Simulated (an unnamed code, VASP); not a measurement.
# One calculation of Ca, two programs

```
Ca
1.0
     3.90468    0.00000    0.00000
    -1.95234    3.38155    0.00000
     0.00000    0.00000   13.46965
Ca
4
Direct
  0.00000 0.00000 0.00000
  0.33333 0.66667 0.25000
  0.00000 0.00000 0.50000
  0.66667 0.33333 0.75000
```

Alike in both runs: task single point; functional PBE; k mesh 12 × 12 × 4; occupations gaussian, width 0.1 eV; no spin polarisation.

```csv
,VASP,unnamed code
version,VASP 6.6.1,unnamed code
potentials or method,"VASP PAW PBE potentials, release 64 (Ca_sv)","scalar-relativistic, plane waves, PAW"
plane-wave cutoff (eV),520,420
valence electrons in the cell,40,40
```

|  | VASP | unnamed code | unnamed code less VASP |
| --- | --- | --- | --- |
| gap on the k mesh at the Fermi level (eV) | none | none | - |
| pressure (GPa) | -0.8 | -0.8 | -0.01 |
| traceless stress, the component that is largest in VASP (GPa) | -0.96 | -0.96 | 0.000 |

A gap of «none» marks a metal or a gap that the smearing closes. The functional is the same, so the differences come from potentials, cutoffs and numerics.

How long it took:

|  | VASP | unnamed code |
| --- | --- | --- |
| wall time | not given | 20 s |
| run on | 1 core | 1 thread |
| processor | AMD EPYC 9R45 (Zen 5) | not recorded |
| launch command | `mpirun -np 1 vasp_std > vasp.out` | `dft run input.yaml --threads 1 --pin off --max-ram 1331MiB --backend cpu --events-out ev --progress --plain --runs-dir out` |

Each run was timed once on a shared host, so it is rough. A time includes anything else that the run computed. The unnamed code was a development build.
